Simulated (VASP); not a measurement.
# SiGe2 (P-3m1) in VASP: further runs

Aim: see how the results for SiGe2 move with the level of theory and the settings. Levels: r2SCAN, PBE. Tasks: single point.

All numbers are computed with VASP 6.6.1; they aren't measurements. Logs are shortened: lines on timing, memory, paths and dates and some standing lists are left out, and cuts for length are marked.

## (1) The cell of the first run

The structure is trigonal, space group P-3m1 (No. 164). Conventional cell: a = 3.956 Å, b = 3.956 Å, c = 9.657 Å, α = 90.00°, β = 90.00°, γ = 120.00°. Si (site symmetry 3m) has 1 Si at 2.35 Å and 3 Ge at 2.41 Å within 3.1 Å. Ge (site symmetry 3m) has 4 Ge at 2.43 to 2.45 Å within 3.2 Å. Ge (site symmetry 3m) has 3 Si at 2.41 Å and 1 Ge at 2.45 Å within 3.2 Å.

## (2) Single point, r2SCAN

Input file POSCAR:

```
SiGe2
1.0
    3.9559681090      0.0000000000      0.0000000000
   -1.9779840545      3.4259688790      0.0000000000
    0.0000000000      0.0000000000      9.6567647791
Si Ge
2 4
Direct
    0.0000000000      0.0000000000      0.8784375496
    0.0000000000      0.0000000000      0.1215624504
    0.6666666667      0.3333333333      0.5432106259
    0.3333333333      0.6666666667      0.2026077087
    0.6666666667      0.3333333333      0.7973922913
    0.3333333333      0.6666666667      0.4567893741
```

Input file INCAR.step1:

```
SYSTEM = SiGe2
ALGO     = Normal         ! electronic algorithm
EDIFF    = 1E-4           ! SCF threshold, eV
ENCUT    = 520            ! plane-wave cutoff, eV
GGA      = PE             ! functional
ISMEAR   = -1             ! smearing method
LASPH    = .True.         ! aspherical terms in the spheres
LCHARG   = .False.        ! write CHGCAR
LREAL    = .False.        ! projectors in reciprocal space
LWAVE    = .True.         ! write WAVECAR
NBANDS   = 41             ! bands
NELM     = 60             ! most SCF steps
PREC     = Accurate       ! precision mode
SIGMA    = 0.02           ! smearing width, eV
```

Input file INCAR.step2:

```
SYSTEM = SiGe2
ALGO     = Normal         ! electronic algorithm
EDIFF    = 1E-6           ! SCF threshold, eV
ENCUT    = 520            ! plane-wave cutoff, eV
ISIF     = 2              ! what is computed and relaxed
ISMEAR   = -1             ! smearing method
ISTART   = 1            
LASPH    = .True.         ! aspherical terms in the spheres
LCHARG   = .False.        ! write CHGCAR
LMIXTAU  = .True.       
LREAL    = .False.        ! projectors in reciprocal space
LWAVE    = .False.        ! write WAVECAR
METAGGA  = R2SCAN         ! meta-GGA
NBANDS   = 41             ! bands
NELM     = 60             ! most SCF steps
PREC     = Accurate       ! precision mode
SIGMA    = 0.02           ! smearing width, eV
```

Input file KPOINTS:

```
k-points
0
Gamma
  6 6 2
  0 0 0
```

Potentials or basis: VASP PAW PBE potentials, release 64 (Si, Ge_d).

Launch:

```console
cat potpaw_PBE.64/Si/POTCAR potpaw_PBE.64/Ge_d/POTCAR > POTCAR
cp INCAR.step1 INCAR
mpirun -np 1 vasp_std > vasp.out
cp INCAR.step2 INCAR
mpirun -np 1 vasp_std > vasp.out
```

OUTCAR:

```text
SYSTEM = SiGe2
   EDIFF = 1E-6
   ENCUT = 520
   ISIF = 2
   ISMEAR = -1
   ISTART = 1
   LASPH = .True.
   LREAL = .False.
   METAGGA = R2SCAN
   NELM = 60
   PREC = Accurate

 ion  position               nearest neighbor table
   1  0.000  0.000  0.878-   2 2.35   5 2.41   5 2.41   5 2.41
   2  0.000  0.000  0.122-   1 2.35   4 2.41   4 2.41   4 2.41
   3  0.667  0.333  0.543-   6 2.43   6 2.43   6 2.43   5 2.45
   4  0.333  0.667  0.203-   2 2.41   2 2.41   2 2.41   6 2.45
   5  0.667  0.333  0.797-   1 2.41   1 2.41   1 2.41   3 2.45
   6  0.333  0.667  0.457-   3 2.43   3 2.43   3 2.43   4 2.45

  LATTYP: Found a hexagonal cell.
 ALAT       =     3.9559681090
 C/A-ratio  =     2.4410623425

  Lattice vectors:

 A1 = (   3.9559681090,   0.0000000000,   0.0000000000)
 A2 = (  -1.9779840545,   3.4259688790,   0.0000000000)
 A3 = (   0.0000000000,   0.0000000000,   9.6567647791)

Analysis of symmetry for initial positions (statically):
=====================================================================
 Subroutine PRICEL returns:
 Original cell was already a primitive cell.

 Routine SETGRP: Setting up the symmetry group for a
 hexagonal supercell.

 Subroutine GETGRP returns: Found 12 space group operations
 (whereof 12 operations were pure point group operations)
 out of a pool of 24 trial point group operations.

The static configuration has the point symmetry D_3d.

Analysis of symmetry for dynamics (positions and initial velocities):
=====================================================================
 Subroutine PRICEL returns:
 Original cell was already a primitive cell.

 Routine SETGRP: Setting up the symmetry group for a
 hexagonal supercell.

 Subroutine GETGRP returns: Found 12 space group operations
 (whereof 12 operations were pure point group operations)
 out of a pool of 24 trial point group operations.

The dynamic configuration has the point symmetry D_3d.

 Subroutine INISYM returns: Found 12 space group operations
 (whereof 12 operations are pure point group operations),
 and found     1 'primitive' translations

----------------------------------------------------------------------------------------

                                     Primitive cell

  volume of cell :     130.8784

  direct lattice vectors                    reciprocal lattice vectors
     3.955968109  0.000000000  0.000000000     0.252782624  0.145944116  0.000000000
    -1.977984055  3.425968879  0.000000000     0.000000000  0.291888232  0.000000000
     0.000000000  0.000000000  9.656764779     0.000000000  0.000000000  0.103554350

  length of vectors
     3.955968109  3.955968109  9.656764779     0.291888232  0.291888232  0.103554350

  position of ions in fractional coordinates (direct lattice)
     0.000000000  0.000000000  0.878437550
     0.000000000  0.000000000  0.121562450
     0.666666667  0.333333333  0.543210626
     0.333333333  0.666666667  0.202607709
     0.666666667  0.333333333  0.797392291
     0.333333333  0.666666667  0.456789374

  ion indices of the primitive-cell ions
   primitive index   ion index
                 1           1
                 2           2
                 3           3
                 4           4
                 5           5
                 6           6

----------------------------------------------------------------------------------------

 KPOINTS: k-points

Automatic generation of k-mesh.
 Grid dimensions read from file:
 generate k-points for:    6    6    2

 Generating k-lattice:

  Cartesian coordinates                     Fractional coordinates (reciprocal lattice)
     0.042130437  0.024324019  0.000000000     0.166666667  0.000000000  0.000000000
     0.000000000  0.048648039  0.000000000     0.000000000  0.166666667  0.000000000
     0.000000000  0.000000000  0.051777175     0.000000000  0.000000000  0.500000000

  Length of vectors
     0.048648039  0.048648039  0.051777175

  Shift w.r.t. Gamma in fractional coordinates (k-lattice)
     0.000000000  0.000000000  0.000000000

 Subroutine IBZKPT returns following result:
 ===========================================

 Found     14 irreducible k-points:

 Following reciprocal coordinates:
            Coordinates               Weight
  0.000000  0.000000  0.000000      1.000000
  0.166667 -0.000000  0.000000      6.000000
  0.333333  0.000000  0.000000      6.000000
  0.500000 -0.000000  0.000000      3.000000
  0.166667  0.166667  0.000000      6.000000
  0.333333  0.166667  0.000000     12.000000
  0.333333  0.333333  0.000000      2.000000
  0.000000  0.000000  0.500000      1.000000
  0.166667 -0.000000  0.500000      6.000000
  0.333333  0.000000  0.500000      6.000000
  0.500000 -0.000000  0.500000      3.000000
  0.166667  0.166667  0.500000      6.000000
  0.333333  0.166667  0.500000     12.000000
  0.333333  0.333333  0.500000      2.000000
   k-points           NKPTS =     14   k-points in BZ     NKDIM =     14   number of bands    NBANDS=     41
   number of dos      NEDOS =    301   number of ions     NIONS =      6
   total plane-waves  NPLWV =  64800
   dimension x,y,z NGX =    30 NGY =   30 NGZ =   72
   dimension x,y,z NGXF=    60 NGYF=   60 NGZF=  144
   ions per type =               2   4
   NGX,Y,Z   is equivalent  to a cutoff of  12.61, 12.61, 12.40 a.u.
   NGXF,Y,Z  is equivalent  to a cutoff of  25.21, 25.21, 24.79 a.u.
 SYSTEM =  SiGe2
   PREC   = accura    normal or accurate (medium, high low for compatibility)
   ISTART =      1    job   : 0-new  1-cont  2-samecut
   ICHARG =      0    charge: 1-file 2-atom 10-const
   ISPIN  =      1    spin polarized calculation?
   LNONCOLLINEAR =      F non collinear calculations
   LSORBIT =      F    spin-orbit coupling
   LASPH  =      T    aspherical Exc in radial PAW
   ENCUT  =  520.0 eV  38.22 Ry    6.18 a.u.   7.36  7.36 17.96*2*pi/ulx,y,z
   NELM   =     60;   NELMIN=  2; NELMDL=  0     # of ELM steps
   EDIFF  = 0.1E-05   stopping-criterion for ELM
   LREAL  =      F    real-space projection
   EDIFFG = 0.1E-04   stopping-criterion for IOM
   NSW    =      0    number of steps for IOM
   IBRION =     -1    ionic relax: 0-MD 1-quasi-New 2-CG
   NFREE  =      0    steps in history (QN), initial steepest desc. (CG)
   ISIF   =      2    stress and relaxation
   ISYM   =      2    0-nonsym 1-usesym 2-fastsym
   POTIM  = 0.5000    time-step for ionic-motion
   TEBEG  =    0.0;   TEEND  =   0.0 temperature during run
   PSTRESS=    0.0 pullay stress
   NELECT =      64.0000    total number of electrons
   NUPDOWN=      -1.0000    fix difference up-down
   EMIN   =  10.00;   EMAX   =-10.00  energy-range for DOS
   EFERMI =   0.00;   METHOD = LEGACY
   ISMEAR =    -1;   SIGMA  =   0.02  broadening in eV -4-tet -1-fermi 0-gaus
   EFERMI_NEDOS =   21; number of points for ismear=-14 and -15
   IALGO  =     38    algorithm
   IMIX   =      4    mixing-type and parameters
     AMIX     =   0.40;   BMIX     =  1.00
     AMIX_MAG =   1.60;   BMIX_MAG =  1.00
  volume/ion in A,a.u.               =      21.81       147.20
  Fermi-wavevector in a.u.,A,eV,Ry     =   1.289770  2.437312 22.633375  1.663506
  Thomas-Fermi vector in A             =   2.421642
   LORBIT       =      0    0 simple, 1 ext, 2 COOP (PROOUT), +10 PAW based schemes
   METAGGA = R2SCAN    functional components
   LHFCALC =     F    Hartree Fock is set to
   AEXX    =    0.0000 exact exchange contribution
   IVDW    =     0    specifies the selected vdW correction
   LEPSILON=     F    determine dielectric tensor
   LRPA    =     F    only Hartree local field effects (RPA)
 non-spin polarized calculation
  energy-cutoff  :      520.00
  volume of cell :      130.88
 maximum number of plane-waves:      3557
 NGX is ok and might be reduce to    30
   NGX = 15   NGY = 15   NGZ = 35

 number of electron      64.0000018 magnetization

 Free energy of the ion-electron system (eV)
  ---------------------------------------------------
  ext. energy  EPLUGINS =         0.00000000
  ---------------------------------------------------
  free energy    TOTEN  =       -72.93104506 eV

  energy without entropy =      -72.93104506  energy(sigma->0) =      -72.93104506

 E-fermi :   5.4871     XC(G=0): -10.5155

 val. band max:        5.0855436975   @ k =   0.0000   0.0000   0.0000
 cond. band min:       5.9224159894   @ k =   0.0000   0.0000   0.5000
 fundamental gap:      0.8368722919
 Fermi energy:         5.4870735250

 k-point     1 :       0.0000    0.0000    0.0000
  band No.  band energies     occupation
      1     -20.2537      2.00000
      2     -20.2537      2.00000
      3     -20.2163      2.00000
      4     -20.2111      2.00000
      5     -20.1790      2.00000
      6     -20.1790      2.00000
[... 33 lines left out ...]
     40       8.8088      0.00000
     41       9.1951      0.00000

 k-point     2 :       0.1667   -0.0000    0.0000
  band No.  band energies     occupation
      1     -20.2625      2.00000
      2     -20.2596      2.00000
      3     -20.2229      2.00000
      4     -20.1982      2.00000
      5     -20.1646      2.00000
      6     -20.1610      2.00000
[... 33 lines left out ...]
     40       9.5181      0.00000
     41       9.6306      0.00000

 k-point     3 :       0.3333    0.0000    0.0000
  band No.  band energies     occupation
      1     -20.2658      2.00000
      2     -20.2635      2.00000
      3     -20.2345      2.00000
      4     -20.1844      2.00000
      5     -20.1417      2.00000
      6     -20.1297      2.00000
[... 33 lines left out ...]
     40      10.5818      0.00000
     41      10.9682      0.00000

 k-point     4 :       0.5000   -0.0000    0.0000
  band No.  band energies     occupation
      1     -20.2672      2.00000
      2     -20.2554      2.00000
      3     -20.2441      2.00000
      4     -20.1782      2.00000
      5     -20.1318      2.00000
      6     -20.1174      2.00000
[... 385 lines left out ...]
     40      10.1932      0.00000
     41      10.6342      0.00000

 k-point    13 :       0.3333    0.1667    0.5000
  band No.  band energies     occupation
      1     -20.2785      2.00000
      2     -20.2561      2.00000
      3     -20.2422      2.00000
      4     -20.1561      2.00000
      5     -20.1294      2.00000
      6     -20.1192      2.00000
[... 33 lines left out ...]
     40      10.5085      0.00000
     41      11.0742      0.00000

 k-point    14 :       0.3333    0.3333    0.5000
  band No.  band energies     occupation
      1     -20.2870      2.00000
      2     -20.2499      2.00000
      3     -20.2499      2.00000
      4     -20.1249      2.00000
      5     -20.1156      2.00000
      6     -20.1156      2.00000
[... 33 lines left out ...]
     40      11.1740      0.00000
     41      11.7602      0.00000

------------------------ aborting loop because EDIFF is reached ----------------------------------------

  FORCE on cell =-STRESS in cart. coord.  units (eV):
  Direction    XX          YY          ZZ          XY          YZ          ZX
  --------------------------------------------------------------------------------------
  -------------------------------------------------------------------------------------
  Total       -0.0010929     -0.0010929      0.0008762      0.0000000      0.0000000      0.0000000
  in kB       -0.0133787     -0.0133787      0.0107260      0.0000000      0.0000000      0.0000000
  external PRESSURE =      -0.0053438 kB  Pullay stress =       0.0000000 kB

 VOLUME and BASIS-vectors are now :
 -----------------------------------------------------------------------------
  energy-cutoff  :      520.00
  volume of cell :      130.88
      direct lattice vectors                 reciprocal lattice vectors
     3.955968109  0.000000000  0.000000000     0.252782624  0.145944116  0.000000000
    -1.977984055  3.425968879  0.000000000     0.000000000  0.291888232  0.000000000
     0.000000000  0.000000000  9.656764779     0.000000000  0.000000000  0.103554350

 POSITION                                       TOTAL-FORCE (eV/Angst)
 -----------------------------------------------------------------------------------
      0.00000      0.00000      8.48286        -0.000000     -0.000000      0.018479
      0.00000      0.00000      1.17390        -0.000000      0.000000     -0.018479
      1.97798      1.14199      5.24566         0.000000      0.000000      0.008618
     -0.00000      2.28398      1.95653         0.000000     -0.000000      0.001738
      1.97798      1.14199      7.70023        -0.000000      0.000000     -0.001738
     -0.00000      2.28398      4.41111         0.000000     -0.000000     -0.008618
 -----------------------------------------------------------------------------------
    total drift:                               -0.000000      0.000000      0.000000

  FREE ENERGIE OF THE ION-ELECTRON SYSTEM (eV)
  ---------------------------------------------------
  free  energy   TOTEN  =       -72.9310450640 eV

  energy  without entropy=      -72.9310450639  energy(sigma->0) =      -72.93104506
```

Run time: 3.7 min. Hardware: 1 thread of Oxide Virtual Turin-like, shared host; peak memory 0.25 GiB.

Results:

```yaml
Free_energy: -72.9310 eV
Pressure: 0.0 GPa
Largest_force: 0.018 eV/Å
Band_gap_on_the_k_mesh: 0.84 eV (least direct gap 1.01 eV)
```

Forces on the atoms (eV/Å):
```
Si   0.000  0.000  0.018
Si   0.000  0.000 -0.018
Ge   0.000  0.000  0.009
Ge   0.000  0.000  0.002
Ge   0.000  0.000 -0.002
Ge   0.000  0.000 -0.009
```

Levels at points of the mesh, in eV from the valence-band top:
```tsv
k point	band 28	band 29	band 30	band 31	band 32	band 33	band 34	band 35	band 36	band 37
(0.00, 0.00, 0.00)	-1.13	-1.13	-0.04	0.00	0.00	1.01	1.14	1.56	2.64	2.64
(0.50, 0.00, 0.00)	-3.21	-3.08	-3.03	-2.09	-1.97	0.91	0.94	2.04	2.11	4.12
(0.00, 0.00, 0.50)	-1.49	-0.69	-0.69	-0.41	-0.41	0.84	1.68	1.73	3.19	3.19
(0.50, 0.00, 0.50)	-3.86	-2.97	-2.77	-1.43	-1.42	0.86	1.13	1.39	3.01	3.08
```

Caveat: the PAW data sets were made with another functional, which shifts forces and pressure a little. A k mesh can miss the band edges.

## (3) Single point, PBE

Input file INCAR:

```
ALGO     = Normal         # electronic algorithm
EDIFF    = 1E-6           # SCF threshold, eV
ENCUT    = 520            # plane-wave cutoff, eV
GGA      = PE             # functional
ISIF     = 2              # what is computed and relaxed
ISMEAR   = -1             # smearing method
LASPH    = True           # aspherical terms in the spheres
LCHARG   = True           # write CHGCAR
LELF     = True           # ELF
LREAL    = False          # projectors in reciprocal space
LVHAR    = True         
LWAVE    = False          # write WAVECAR
NBANDS   = 41             # bands
NELM     = 100            # most SCF steps
PREC     = Accurate       # precision mode
SIGMA    = 0.02           # smearing width, eV
```

Input file KPOINTS:

```
k-points
0
Gamma
  12 12 4
```

POSCAR is that of step 2.

Potentials or basis: VASP PAW PBE potentials, release 64 (Si, Ge_d).

Launch:

```console
cat potpaw_PBE.64/Si/POTCAR potpaw_PBE.64/Ge_d/POTCAR > POTCAR
mpirun -np 1 vasp_std > vasp.out
```

Wall time 4.9 min (1 thread of Oxide Virtual Turin-like, shared host); peak memory 0.39 GiB.

The run converged. Its results:

```
Free energy            : -28.7885 eV
Pressure               : 2.5 GPa
Largest force          : 0.063 eV/Å
Band gap on the k mesh : 0.55 eV (least direct gap 0.72 eV)
```

Forces on the atoms (eV/Å):
```
Si   0.000  0.000  0.063
Si   0.000  0.000 -0.063
Ge   0.000  0.000  0.027
Ge   0.000  0.000 -0.054
Ge   0.000  0.000  0.054
Ge   0.000  0.000 -0.027
```

Stress tensor (GPa, compression positive):
```
2.36 0.00 0.00
0.00 2.36 0.00
0.00 0.00 2.70
```

Levels at points of the mesh, in eV from the valence-band top:
```tsv
k point	band 28	band 29	band 30	band 31	band 32	band 33	band 34	band 35	band 36	band 37
(0.00, 0.00, 0.00)	-1.06	-1.06	-0.04	0.00	0.00	0.72	0.85	1.13	2.47	2.47
(0.50, 0.00, 0.00)	-3.05	-2.95	-2.94	-1.98	-1.87	0.70	0.73	1.78	1.85	3.82
(0.00, 0.00, 0.50)	-1.41	-0.65	-0.65	-0.39	-0.39	0.55	1.38	1.44	2.99	2.99
(0.50, 0.00, 0.50)	-3.70	-2.82	-2.63	-1.36	-1.34	0.58	0.91	1.17	2.73	2.80
```

Caveat: semilocal functionals underestimate gaps, and a narrow one can read as zero. A k mesh can miss the band edges.

(Continued in part 2 of 2.)
